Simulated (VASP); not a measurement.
Input of a VASP 6.6.1 run:

Contents of INCAR:

```
PREC     = Accurate       # precision mode
ENCUT    = 470            # plane-wave cutoff, eV
EDIFF    = 1E-8           # SCF threshold, eV
ISMEAR   = -1             # smearing method
SIGMA    = 0.15           # smearing width, eV
LREAL    = False          # projectors in reciprocal space
LASPH    = True           # aspherical terms in the spheres
NELM     = 120            # most SCF steps
ALGO     = Normal         # electronic algorithm
ISIF     = 2              # what is computed and relaxed
LWAVE    = False          # write WAVECAR
LCHARG   = False          # write CHGCAR
LEFG     = True         
NBANDS   = 42             # bands
GGA_COMPAT= False
```

KPOINTS

```
regular mesh
0
Gamma
  14 14 14
```

The input POSCAR:

```
TlPd3
1.0
   -2.0383915725      2.0383915725      3.7654666702
    2.0383915725     -2.0383915725      3.7654666702
    2.0383915725      2.0383915725     -3.7654666702
Tl Pd
1 3
Direct
    0.0000000000      0.0000000000      0.0000000000
    0.7500000000      0.2500000000      0.5000000000
    0.2500000000      0.7500000000      0.5000000000
    0.5000000000      0.5000000000      0.0000000000
```

Potentials or basis: VASP PAW LDA potentials, release 64 (Tl_d, Pd_sv_GW).

Launch:

```console
$ cat potpaw_LDA.64/Tl_d/POTCAR potpaw_LDA.64/Pd_sv_GW/POTCAR > POTCAR
$ mpirun -np 1 vasp_std > vasp.out
```

Q: Estimate the band gap on the k mesh.

A: Zero (an odd number of electrons rules out a gap without spin polarisation).

Q: Estimate the pressure.

A: -1.9 GPa.

Electric field gradients, principal values (V/Å²):
| atom | least | middle | greatest (by size) |
| --- | --- | --- | --- |
| 1 Tl | 18.935 | 18.937 | -37.872 |
| 2 Pd | -14.839 | -14.844 | 29.683 |
| 3 Pd | -14.839 | -14.844 | 29.683 |
| 4 Pd | 18.639 | 18.644 | -37.282 |

Caveat: without QUAD_EFG the Cq values of the log hold for a quadrupole moment of 1 mb, not for the nuclei; spin-orbit coupling is left out, which moves the levels of the heavy elements.

The VASP run behind this (4 atoms in its input) took 11 min (wall time) on one MPI rank of Intel Xeon Platinum 8488C (Sapphire Rapids). The host was shared with other jobs, which can slow a run.
